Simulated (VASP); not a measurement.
# Co2Mo (P6/mmm) in VASP: single point with PBE

Aim: the single point of Co2Mo with PBE.

Program: VASP 6.6.1. These are calculated values, not measurements. Logs are shortened: lines on timing, memory, paths and dates and some standing lists are left out, and cuts for length are marked.

### 1 The cell of the first run

The structure is hexagonal, space group P6/mmm (No. 191). The conventional cell has a = 4.100 Å, b = 4.100 Å, c = 2.545 Å, α = 90.00°, β = 90.00°, γ = 120.00°. Co (site symmetry -6m2) has 5 Co at 2.37 to 2.54 Å and 6 Mo at 2.69 Å within 3.1 Å. Mo (site symmetry 6/mmm) has 2 Mo at 2.54 Å and 12 Co at 2.69 Å within 3.4 Å.

### 2 Single point, PBE, collinear spin, ferromagnetic start

INCAR reads:

```
SYSTEM = Co2Mo
PREC = Accurate
ENCUT = 690
EDIFF = 1E-6
ISMEAR = 0
SIGMA = 0.1
LREAL = .False.
LASPH = .True.
NELM = 200
ALGO = Normal
ISIF = 2
LWAVE = .False.
LCHARG = .False.
ISPIN = 2
MAGMOM = 1.13 1.13 0
LORBIT = 11
LMAXMIX = 4
GGA = PE
NBANDS = 35
GGA_COMPAT = .False.
```

KPOINTS reads:

```
regular mesh
0
Gamma
  6 6 6
  0 0 0
```

POSCAR reads:

```
Co2Mo
1.0
    4.0999991112      0.0000000000      0.0000000000
   -2.0499995556      3.5507033858      0.0000000000
    0.0000000000      0.0000000000      2.5445930395
Co Mo
2 1
Direct
    0.3333333333      0.6666666667      0.5000000000
    0.6666666667      0.3333333333      0.5000000000
    0.0000000000      0.0000000000      0.0000000000
```

Potentials or basis: VASP PAW PBE potentials, release 64 (Co_sv, Mo_sv).

On the command line:

```
$ cat potpaw_PBE.64/Co_sv/POTCAR potpaw_PBE.64/Mo_sv/POTCAR > POTCAR
$ mpirun -np 1 vasp_std > vasp.out
```

OUTCAR:

```text
SYSTEM = Co2Mo
   PREC = Accurate
   ENCUT = 690
   EDIFF = 1E-6
   ISMEAR = 0
   LREAL = .False.
   LASPH = .True.
   NELM = 200
   ISIF = 2
   ISPIN = 2
   LORBIT = 11
   GGA = PE

 ion  position               nearest neighbor table
   1  0.333  0.667  0.500-   2 2.37   2 2.37   2 2.37   3 2.69   3 2.69   3 2.69   3 2.69   3 2.69
                             3 2.69
   2  0.667  0.333  0.500-   1 2.37   1 2.37   1 2.37   3 2.69   3 2.69   3 2.69   3 2.69   3 2.69
                             3 2.69
   3  0.000  0.000  0.000-   1 2.69   2 2.69   1 2.69   2 2.69   2 2.69   2 2.69   1 2.69   1 2.69
                             2 2.69   2 2.69   1 2.69   1 2.69

  LATTYP: Found a hexagonal cell.
 ALAT       =     4.0999991112
 C/A-ratio  =     0.6206325832

  Lattice vectors:

 A1 = (   4.0999991112,   0.0000000000,   0.0000000000)
 A2 = (  -2.0499995556,   3.5507033858,   0.0000000000)
 A3 = (   0.0000000000,   0.0000000000,   2.5445930395)

Analysis of symmetry for initial positions (statically):
=====================================================================
 Subroutine PRICEL returns:
 Original cell was already a primitive cell.

 Routine SETGRP: Setting up the symmetry group for a
 hexagonal supercell.

 Subroutine GETGRP returns: Found 24 space group operations
 (whereof 24 operations were pure point group operations)
 out of a pool of 24 trial point group operations.

The static configuration has the point symmetry D_6h.

Analysis of symmetry for dynamics (positions and initial velocities):
=====================================================================
 Subroutine PRICEL returns:
 Original cell was already a primitive cell.

 Routine SETGRP: Setting up the symmetry group for a
 hexagonal supercell.

 Subroutine GETGRP returns: Found 24 space group operations
 (whereof 24 operations were pure point group operations)
 out of a pool of 24 trial point group operations.

The dynamic configuration has the point symmetry D_6h.

Analysis of structural, dynamic, and magnetic symmetry:
=====================================================================
 Subroutine PRICEL returns:
 Original cell was already a primitive cell.

 Routine SETGRP: Setting up the symmetry group for a
 hexagonal supercell.

 Subroutine GETGRP returns: Found 24 space group operations
 (whereof 24 operations were pure point group operations)
 out of a pool of 24 trial point group operations.

The overall configuration has the point symmetry D_6h.

 Subroutine INISYM returns: Found 24 space group operations
 (whereof 24 operations are pure point group operations),
 and found     1 'primitive' translations

----------------------------------------------------------------------------------------

                                     Primitive cell

  volume of cell :      37.0439

  direct lattice vectors                    reciprocal lattice vectors
     4.099999111  0.000000000  0.000000000     0.243902492  0.140817169  0.000000000
    -2.049999556  3.550703386  0.000000000     0.000000000  0.281634339  0.000000000
     0.000000000  0.000000000  2.544593040     0.000000000  0.000000000  0.392990150

  length of vectors
     4.099999111  4.099999111  2.544593040     0.281634339  0.281634339  0.392990150

  position of ions in fractional coordinates (direct lattice)
     0.333333333  0.666666667  0.500000000
     0.666666667  0.333333333  0.500000000
     0.000000000  0.000000000  0.000000000

  ion indices of the primitive-cell ions
   primitive index   ion index
                 1           1
                 2           2
                 3           3

----------------------------------------------------------------------------------------

 KPOINTS: regular mesh

Automatic generation of k-mesh.
 Grid dimensions read from file:
 generate k-points for:    6    6    6

 Generating k-lattice:

  Cartesian coordinates                     Fractional coordinates (reciprocal lattice)
     0.040650415  0.023469528  0.000000000     0.166666667  0.000000000  0.000000000
     0.000000000  0.046939056  0.000000000     0.000000000  0.166666667  0.000000000
     0.000000000  0.000000000  0.065498358     0.000000000  0.000000000  0.166666667

  Length of vectors
     0.046939056  0.046939056  0.065498358

  Shift w.r.t. Gamma in fractional coordinates (k-lattice)
     0.000000000  0.000000000  0.000000000

 Subroutine IBZKPT returns following result:
 ===========================================

 Found     28 irreducible k-points:

 Following reciprocal coordinates:
            Coordinates               Weight
  0.000000  0.000000  0.000000      1.000000
  0.166667  0.000000  0.000000      6.000000
  0.333333 -0.000000  0.000000      6.000000
  0.500000 -0.000000  0.000000      3.000000
  0.166667  0.166667  0.000000      6.000000
  0.333333  0.166667  0.000000     12.000000
[... 16 lines left out ...]
  0.166667  0.000000  0.500000      6.000000
  0.333333 -0.000000  0.500000      6.000000
 [... further k-points ...]
   k-points           NKPTS =     28   k-points in BZ     NKDIM =     28   number of bands    NBANDS=     35
   number of dos      NEDOS =    301   number of ions     NIONS =      3
   total plane-waves  NPLWV =  31104
   dimension x,y,z NGX =    36 NGY =   36 NGZ =   24
   dimension x,y,z NGXF=    72 NGYF=   72 NGZF=   48
   ions per type =               2   1
   NGX,Y,Z   is equivalent  to a cutoff of  14.60, 14.60, 15.68 a.u.
   NGXF,Y,Z  is equivalent  to a cutoff of  29.19, 29.19, 31.36 a.u.
 SYSTEM =  Co2Mo
   PREC   = accura    normal or accurate (medium, high low for compatibility)
   ISTART =      0    job   : 0-new  1-cont  2-samecut
   ICHARG =      2    charge: 1-file 2-atom 10-const
   ISPIN  =      2    spin polarized calculation?
   LNONCOLLINEAR =      F non collinear calculations
   LSORBIT =      F    spin-orbit coupling
   LASPH  =      T    aspherical Exc in radial PAW
   ENCUT  =  690.0 eV  50.71 Ry    7.12 a.u.   8.78  8.78  5.45*2*pi/ulx,y,z
   NELM   =    200;   NELMIN=  2; NELMDL= -5     # of ELM steps
   EDIFF  = 0.1E-05   stopping-criterion for ELM
   LREAL  =      F    real-space projection
   EDIFFG = 0.1E-04   stopping-criterion for IOM
   NSW    =      0    number of steps for IOM
   IBRION =     -1    ionic relax: 0-MD 1-quasi-New 2-CG
   NFREE  =      0    steps in history (QN), initial steepest desc. (CG)
   ISIF   =      2    stress and relaxation
   ISYM   =      2    0-nonsym 1-usesym 2-fastsym
   POTIM  = 0.5000    time-step for ionic-motion
   TEBEG  =    0.0;   TEEND  =   0.0 temperature during run
   PSTRESS=    0.0 pullay stress
   NELECT =      48.0000    total number of electrons
   NUPDOWN=      -1.0000    fix difference up-down
   EMIN   =  10.00;   EMAX   =-10.00  energy-range for DOS
   EFERMI =   0.00;   METHOD = LEGACY
   ISMEAR =     0;   SIGMA  =   0.10  broadening in eV -4-tet -1-fermi 0-gaus
   EFERMI_NEDOS =   21; number of points for ismear=-14 and -15
   IALGO  =     38    algorithm
   IMIX   =      4    mixing-type and parameters
     AMIX     =   0.40;   BMIX     =  1.00
     AMIX_MAG =   1.60;   BMIX_MAG =  1.00
  volume/ion in A,a.u.               =      12.35        83.33
  Fermi-wavevector in a.u.,A,eV,Ry     =   1.784773  3.372733 43.340216  3.185416
  Thomas-Fermi vector in A             =   2.848692
   LORBIT       =     11    0 simple, 1 ext, 2 COOP (PROOUT), +10 PAW based schemes
   GGA     = PE    functional components
   LHFCALC =     F    Hartree Fock is set to
   AEXX    =    0.0000 exact exchange contribution
   IVDW    =     0    specifies the selected vdW correction
   LEPSILON=     F    determine dielectric tensor
   LRPA    =     F    only Hartree local field effects (RPA)
 spin polarized calculation
 Gauss-broadening in eV      SIGMA  =   0.10
  energy-cutoff  :      690.00
  volume of cell :       37.04
 maximum number of plane-waves:      1541
 NGX is ok and might be reduce to    36

 number of electron      48.0000047 magnetization       2.3209281

 Free energy of the ion-electron system (eV)
  ---------------------------------------------------
  ext. energy  EPLUGINS =         0.00000000
  ---------------------------------------------------
  free energy    TOTEN  =       -24.93189625 eV

  energy without entropy =      -24.91578253  energy(sigma->0) =      -24.92383939

 E-fermi :  12.1427     XC(G=0): -13.7297

 val. band max:       12.1398886957   @ k =   0.3333   0.1667   0.0000
 cond. band min:      12.1531759957   @ k =   0.3333   0.1667   0.3333
 fundamental gap:      0.0132873000
 Fermi energy:        12.1427026867

 spin component 1

 k-point     1 :       0.0000    0.0000    0.0000
  band No.  band energies     occupation
      1     -83.6380      1.00000
      2     -83.5872      1.00000
      3     -48.6292      1.00000
      4     -47.0117      1.00000
      5     -47.0117      1.00000
      6     -46.8254      1.00000
[... 27 lines left out ...]
     34      25.5071      0.00000
     35      26.7285      0.00000
[... 843 lines left out ...]
      5     -46.9665      1.00000
      6     -46.8459      1.00000
[... 27 lines left out ...]
     34      23.9209      0.00000
     35      25.2744      0.00000

 [... further k-points ...]

 spin component 2

 k-point     1 :       0.0000    0.0000    0.0000
  band No.  band energies     occupation
      1     -82.1620      1.00000
      2     -82.1088      1.00000
      3     -48.7065      1.00000
      4     -45.5686      1.00000
      5     -45.5686      1.00000
      6     -45.3721      1.00000
[... 27 lines left out ...]
     34      25.5614      0.00000
     35      26.8581      0.00000
[... 843 lines left out ...]
      5     -45.5206      1.00000
      6     -45.4305      1.00000
[... 27 lines left out ...]
     34      24.2216      0.00000
     35      25.3850      0.00000

 [... further k-points ...]
[... 5 lines left out ...]
  --------------------------------------------------------------------------------------
  -------------------------------------------------------------------------------------
  Total       -0.1418482     -0.1418482     -0.1253188      0.0000000      0.0000000      0.0000000
  in kB       -6.1350490     -6.1350490     -5.4201369      0.0000000      0.0000000      0.0000000
  external PRESSURE =      -5.8967450 kB  Pullay stress =       0.0000000 kB

 VOLUME and BASIS-vectors are now :
 -----------------------------------------------------------------------------
  energy-cutoff  :      690.00
  volume of cell :       37.04
      direct lattice vectors                 reciprocal lattice vectors
     4.099999111  0.000000000  0.000000000     0.243902492  0.140817169  0.000000000
    -2.049999556  3.550703386  0.000000000     0.000000000  0.281634339  0.000000000
     0.000000000  0.000000000  2.544593040     0.000000000  0.000000000  0.392990150

 POSITION                                       TOTAL-FORCE (eV/Angst)
 -----------------------------------------------------------------------------------
     -0.00000      2.36714      1.27230        -0.000000      0.000000      0.000000
      2.05000      1.18357      1.27230         0.000000     -0.000000      0.000000
      0.00000      0.00000      0.00000        -0.000000     -0.000000      0.000000
 -----------------------------------------------------------------------------------
    total drift:                                0.000000      0.000000     -0.000000

  FREE ENERGIE OF THE ION-ELECTRON SYSTEM (eV)
  ---------------------------------------------------
  free  energy   TOTEN  =       -24.9318962482 eV

  energy  without entropy=      -24.9157825277  energy(sigma->0) =      -24.92383939

 total charge

# of ion       s       p       d       tot
------------------------------------------
    1        2.258   6.130   6.688  15.076
    2        2.258   6.130   6.688  15.076
    3        2.371   6.193   3.955  12.520
--------------------------------------------------
tot          6.888  18.452  17.331  42.671

 magnetization (x)

# of ion       s       p       d       tot
------------------------------------------
    1        0.005   0.006   1.218   1.228
    2        0.005   0.006   1.218   1.228
    3       -0.010  -0.012  -0.117  -0.139
--------------------------------------------------
tot         -0.001   0.000   2.318   2.317
```

Run time: 2.6 min. Hardware: 1 thread of AMD EPYC 7R43 (Zen 3), shared host; peak memory 0.21 GiB.

What came out:

| Property | Result |
| --- | --- |
| Free energy | -24.9319 eV |
| Pressure | -0.6 GPa |
| Net moment | 2.32 μB per cell |
| Site moments | Co +1.23; Mo -0.14 μB |
| Valence electrons inside the program's atomic spheres | Co 15.08; Mo 12.52 |

Caveat: the k points lie up to 0.41 Å⁻¹ apart.
